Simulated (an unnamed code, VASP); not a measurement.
# One calculation of MgZnTe2, two programs

```xyz
4
Lattice="2.2189 1.2811 7.3048 -2.2189 1.2811 7.3048 0.0000 -2.5621 7.3048" Properties=species:S:1:pos:R:3 pbc="T T T"
Mg    2.2189    1.2811    7.2944
Zn    0.0000    0.0000   10.9558
Te    0.0000    0.0000    8.3047
Te    0.0000    0.0000   19.1004
```

Alike in both runs: task single point; functional HSE06; k mesh 2 × 2 × 2; no spin polarisation.

|  | VASP | unnamed code |
| --- | --- | --- |
| version | VASP 6.6.1 | unnamed code |
| potentials or method | VASP PAW PBE potentials, release 64 (Mg, Zn, Te) | plane waves |
| plane-wave cutoff (eV) | 520 | 420 |
| occupations | gaussian, width 0.01 eV | fixed |
| valence electrons in the cell | 26 | 54 |

|  | VASP | unnamed code | unnamed code less VASP |
| --- | --- | --- | --- |
| gap on the k mesh at the Fermi level (eV) | 2.30 | 2.37 | +0.075 |
| pressure (GPa) | 2.1 | 2.4 | +0.29 |
| traceless stress, the component that is largest in VASP (GPa) | -2.96 | -3.09 | -0.125 |
| rms of the force components (eV/Å) | 0.081 | 0.080 | -0.0010 |

Atom by atom the forces differ by 0.002 eV/Å (rms over components). VASP's potentials hold 26 valence electrons a cell and the unnamed code's 54, so a difference there can come from the potentials and not from the codes. The unnamed code's warnings: stress exchange threshold loose, stress scf threshold loose.

The k mesh is coarse, so the values compare programs but aren't converged. Spin-orbit coupling is off throughout.

How long it took:

|  | VASP | unnamed code |
| --- | --- | --- |
| wall time | not given | 13 s |
| run on | 1 core | 4 threads |
| processor | Intel Xeon 8259CL | Arm Neoverse N1 |
| launch command | `mpirun -np 1 vasp_std > vasp.out` | `dft run input.yaml --threads 4 --pin off --max-ram 3686MiB --backend cpu --events-out ev --progress --plain --runs-dir out` |

Each run was timed once on a host shared with other jobs, which can slow it. A run may also have computed things that aren't shown. The unnamed code was a development build.
